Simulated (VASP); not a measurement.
# TiAl19 (md.u) in VASP: single point with PBE+D3(BJ)

Aim: the single point of TiAl19 (md.u) with PBE+D3(BJ).

Program: VASP 6.6.1. These are calculated values, not measurements. Logs are shortened: lines on timing, memory, paths and dates and some standing lists are left out, and cuts for length are marked.

## 1. The cell of the first run

The cell holds a slab with vacuum, 20 atoms: a = 5.715 Å, b = 5.715 Å, c = 21.332 Å, α = 90.00°, β = 90.00°, γ = 120.00°.

## 2. Single point, PBE+D3(BJ)

File INCAR:

```
PREC = Accurate
ENCUT = 400
EDIFF = 1E-6
ISMEAR = 1
SIGMA = 0.1
LREAL = F
LASPH = T
NELM = 120
ALGO = Normal
ISIF = 2
LWAVE = F
LCHARG = F
LDIPOL = T
IDIPOL = 3
DIPOL = 0.5 0.5 0.500
GGA = PE
IVDW = 12
NBANDS = 50
GGA_COMPAT = F
NELMDL = -8
```

File KPOINTS:

```
regular mesh
0
Gamma
  9 9 1
```

File POSCAR:

```
TiAl19
1.0
    5.7145624455      0.0000000290      0.0000000000
   -2.8572812479      4.9489562348      0.0000000000
    0.0000000000      0.0000000000     21.3318491085
Al Ti
19 1
Direct
    0.0000427399      0.0000213700      0.2814745949
    0.0000000000      0.5000000000      0.2788031379
    0.4999786300      1.0000213700      0.2814745949
    0.4999786300      0.4999572601      0.2814745949
    0.3333333333      0.1666666667      0.3912844344
    0.3304560509      0.6652280254      0.3903190390
    0.8347719746      0.1695439491      0.3903190390
    0.8347719746      0.6652280254      0.3903190390
    0.6658939261      0.3329469630      0.4991673456
    0.6666666667      0.8333333333      0.4986777644
    0.1670530370      0.3329469630      0.4991673456
    0.1670530370      0.8341060739      0.4991673456
    0.0030339808      0.0015169904      0.6092065204
    0.4984830096      0.4969660192      0.6092065204
    0.4984830096      0.0015169904      0.6092065204
    0.3297954936      0.6648977468      0.7191833635
    0.3333333333      0.1666666667      0.7276766888
    0.8351022532      0.6648977468      0.7191833635
    0.8351022532      0.1702045064      0.7191833635
    0.0000000000      0.5000000000      0.6054865356
```

Potentials or basis: VASP PAW PBE potentials, release 64 (Al, Ti_sv).

Run with:

```
cat potpaw_PBE.64/Al/POTCAR potpaw_PBE.64/Ti_sv/POTCAR > POTCAR
mpirun -np 1 vasp_std > vasp.out
```

OUTCAR:

```text
PREC = Accurate
   ENCUT = 400
   EDIFF = 1E-6
   ISMEAR = 1
   LREAL = F
   LASPH = T
   NELM = 120
   ISIF = 2
   GGA = PE
   IVDW = 12
   NELMDL = -8
 IVDW          = 12

 ion  position               nearest neighbor table
   1  0.000  0.000  0.281-   7 2.85   8 2.85   4 2.86   3 2.86   4 2.86   3 2.86   2 2.86   2 2.86
                             5 2.86
   2  0.000  0.500  0.279-   4 2.86   1 2.86   3 2.86   3 2.86   4 2.86   1 2.86   8 2.89   6 2.89
                             7 2.89
   3  0.500  0.000  0.281-   7 2.85   6 2.85   1 2.86   4 2.86   1 2.86   4 2.86   2 2.86   2 2.86
                             5 2.86
   4  0.500  0.500  0.281-   6 2.85   8 2.85   1 2.86   3 2.86   1 2.86   3 2.86   2 2.86   2 2.86
                             5 2.86
   5  0.333  0.167  0.391-  11 2.83   9 2.83  12 2.83   7 2.86   6 2.86   8 2.86   8 2.86   7 2.86
                             6 2.86   1 2.86   4 2.86   3 2.86
   6  0.330  0.665  0.390-   7 2.83   8 2.83  11 2.85  12 2.85  10 2.85   4 2.85   3 2.85   5 2.86
                             5 2.86   7 2.88   8 2.88   2 2.89
   7  0.835  0.170  0.390-   6 2.83   8 2.83  11 2.85   9 2.85  10 2.85   1 2.85   3 2.85   5 2.86
                             5 2.86   6 2.88   8 2.88   2 2.89
   8  0.835  0.665  0.390-   6 2.83   7 2.83  12 2.85   9 2.85  10 2.85   4 2.85   1 2.85   5 2.86
                             5 2.86   6 2.88   7 2.88   2 2.89
   9  0.666  0.333  0.499-  20 2.81   5 2.83   8 2.85   7 2.85  12 2.85  11 2.85  10 2.86  10 2.86
[... 9 lines left out ...]
  14  0.498  0.497  0.609-  13 2.83  15 2.83  20 2.86  20 2.86  11 2.86   9 2.86  18 2.88  16 2.88
                            13 2.88  15 2.88  10 2.89  17 3.01
  15  0.498  0.002  0.609-  13 2.83  14 2.83  20 2.86  20 2.86  12 2.86   9 2.86  19 2.88  16 2.88
                            13 2.88  14 2.88  10 2.89  17 3.01
  16  0.330  0.665  0.719-  19 2.83  18 2.83  17 2.86  17 2.86  15 2.88  14 2.88  19 2.89  18 2.89
                            20 2.92
  17  0.333  0.167  0.728-  19 2.86  16 2.86  18 2.86  18 2.86  19 2.86  16 2.86  13 3.01  14 3.01
                            15 3.01
  18  0.835  0.665  0.719-  16 2.83  19 2.83  17 2.86  17 2.86  14 2.88  13 2.88  16 2.89  19 2.89
                            20 2.92
  19  0.835  0.170  0.719-  16 2.83  18 2.83  17 2.86  17 2.86  15 2.88  13 2.88  16 2.89  18 2.89
                            20 2.92
  20  0.000  0.500  0.605-   9 2.81  12 2.81  11 2.81  15 2.86  15 2.86  14 2.86  14 2.86  13 2.86
                            13 2.86  16 2.92  19 2.92  18 2.92

  LATTYP: Found a hexagonal cell.
 ALAT       =     5.7145624455
 C/A-ratio  =     3.7328928176

  Lattice vectors:

 A1 = (   5.7145624455,   0.0000000290,   0.0000000000)
 A2 = (  -2.8572812479,   4.9489562348,   0.0000000000)
 A3 = (   0.0000000000,   0.0000000000,  21.3318491085)

Analysis of symmetry for initial positions (statically):
=====================================================================
 Subroutine PRICEL returns:
 Original cell was already a primitive cell.

[... 169 lines left out ...]
  Thomas-Fermi vector in A             =   1.900839
   LORBIT       =      0    0 simple, 1 ext, 2 COOP (PROOUT), +10 PAW based schemes
   GGA     = PE    functional components
   LHFCALC =     F    Hartree Fock is set to
   AEXX    =    0.0000 exact exchange contribution
   IVDW    =    12    specifies the selected vdW correction
   LEPSILON=     F    determine dielectric tensor
   LRPA    =     F    only Hartree local field effects (RPA)
 non-spin polarized calculation
 Methfessel and Paxton  Order N= 1 SIGMA  =   0.10
  energy-cutoff  :      400.00
  volume of cell :      603.29
 maximum number of plane-waves:     11025
 NGX is ok and might be reduce to    40
   NGX = 19   NGY = 19   NGZ = 69

 dipolmoment           0.000000      0.000000     -0.263711 electrons x Angstroem

 number of electron      69.0000002 magnetization

 dipolmoment           0.000000      0.000000      0.032029 electrons x Angstroem

 Free energy of the ion-electron system (eV)
  ---------------------------------------------------
  ext. energy  EPLUGINS =         0.00000000
  ---------------------------------------------------
  free energy    TOTEN  =       -77.13055917 eV

  energy without entropy =      -77.13523722  energy(sigma->0) =      -77.13211852

 E-fermi :   2.6035     XC(G=0):  -6.4975

 val. band max:        2.5942091257   @ k =   0.2222   0.2222   0.0000
 cond. band min:       2.6037292693   @ k =   0.4444   0.1111   0.0000
 fundamental gap:      0.0095201436
 Fermi energy:         2.6035343815

 k-point     1 :       0.0000    0.0000    0.0000
  band No.  band energies     occupation
      1     -54.2471      2.00000
      2     -30.5582      2.00000
      3     -30.5582      2.00000
      4     -30.4998      2.00000
      5      -8.1316      2.00000
      6      -7.2524      2.00000
[... 577 lines left out ...]
     45       5.1142      0.00000
     46       5.2249      0.00000
 [bands above 46 left out]

------------------------ aborting loop because EDIFF is reached ----------------------------------------

 vacuum level on the upper side and lower side of the slab       (xc-potential included)        -0.259        -0.426

 Edisp (eV)   -5.61152

 E8    (eV) :    -2.5849

  FORCE on cell =-STRESS in cart. coord.  units (eV):
  Direction    XX          YY          ZZ          XY          YZ          ZX
  --------------------------------------------------------------------------------------
  -------------------------------------------------------------------------------------
  Total     -14.20376   -14.20376    -4.57211     0.00000    -0.00000     0.00000
  in kB     -37.72149   -37.72149   -12.14234     0.00000    -0.00000     0.00000
  external pressure =      -29.20 kB  Pullay stress =        0.00 kB

 VOLUME and BASIS-vectors are now :
 -----------------------------------------------------------------------------
  energy-cutoff  :      400.00
  volume of cell :      603.29
      direct lattice vectors                 reciprocal lattice vectors
     5.714562446  0.000000029  0.000000000     0.174991525  0.101031405  0.000000000
    -2.857281248  4.948956235  0.000000000    -0.000000001  0.202062809  0.000000000
     0.000000000  0.000000000 21.331849108     0.000000000  0.000000000  0.046878261

 POSITION                                       TOTAL-FORCE (eV/Angst)
 -----------------------------------------------------------------------------------
      0.00018      0.00011      6.00437         0.000296      0.000171      0.093979
     -1.42864      2.47448      5.94739        -0.000000      0.000000      0.084069
      2.85710      0.00011      6.00437        -0.000296      0.000171      0.093979
      1.42864      2.47427      6.00437         0.000000     -0.000342      0.093979
      1.42864      0.82483      8.34682        -0.000000      0.000000      0.057809
     -0.01233      3.29218      8.32623        -0.005650     -0.003262      0.051682
[... 12 lines left out ...]
      4.28592      0.84233     15.34151         0.000000     -0.004004     -0.085669
     -1.42864      2.47448     12.91615        -0.000000      0.000000     -0.067249
 -----------------------------------------------------------------------------------
    total drift:                                0.000001      0.000001     -0.000033

  FREE ENERGIE OF THE ION-ELECTRON SYSTEM (eV)
  ---------------------------------------------------
  free  energy   TOTEN  =       -82.7420800952 eV

  energy  without entropy=      -82.7467581485  energy(sigma->0) =      -82.74363945

 vacuum level on the upper side and lower side of the slab         6.469         6.287
```

OSZICAR:

```text
N       E                     dE             d eps       ncg     rms          rms(c)
DAV:   1     0.209048457959E+03    0.20905E+03   -0.22214E+04  1304   0.877E+02
DAV:   2    -0.558588262213E+02   -0.26491E+03   -0.25277E+03  1420   0.186E+02
DAV:   3    -0.786636155593E+02   -0.22805E+02   -0.22240E+02  1840   0.457E+01
[... 18 lines left out ...]
DAV:  22    -0.771303762993E+02   -0.93330E-03   -0.75267E-05  1330   0.251E-02    0.131E-02
DAV:  23    -0.771304386678E+02   -0.62368E-04   -0.88213E-06  1592   0.889E-03    0.105E-02
DAV:  24    -0.771305312917E+02   -0.92624E-04   -0.82933E-06  1128   0.919E-03    0.491E-03
DAV:  25    -0.771305530667E+02   -0.21775E-04   -0.27306E-06  1148   0.422E-03    0.243E-03
DAV:  26    -0.771305585046E+02   -0.54379E-05   -0.11359E-06  1066   0.368E-03    0.174E-03
DAV:  27    -0.771305591704E+02   -0.66578E-06   -0.24211E-07   858   0.185E-03
   1 F= -.82742080E+02 E0= -.82743639E+02  d E =0.467805E-02
```

Wall time 13 min (1 thread of Intel Xeon 6975P-C, shared host); peak memory 0.61 GiB.

What came out:

```yaml
Free_energy: -82.7421 eV
Largest_force: 0.094 eV/Å
Dispersion_energy_per_atom: -0.281 eV
```

Forces in eV/Å, atoms in the order of the input:
```
Al   0.000  0.000  0.094
Al   0.000  0.000  0.084
Al   0.000  0.000  0.094
Al   0.000  0.000  0.094
Al   0.000  0.000  0.058
Al  -0.006 -0.003  0.052
Al   0.000  0.007  0.052
Al   0.006 -0.003  0.052
Al  -0.005 -0.003 -0.009
Al   0.000  0.000 -0.001
Al   0.005 -0.003 -0.009
Al   0.000  0.005 -0.009
Al   0.004  0.002 -0.044
Al   0.000 -0.004 -0.044
Al  -0.004  0.002 -0.044
Al   0.003  0.002 -0.086
Al   0.000  0.000 -0.093
Al  -0.003  0.002 -0.086
Al   0.000 -0.004 -0.086
Ti   0.000  0.000 -0.067
```
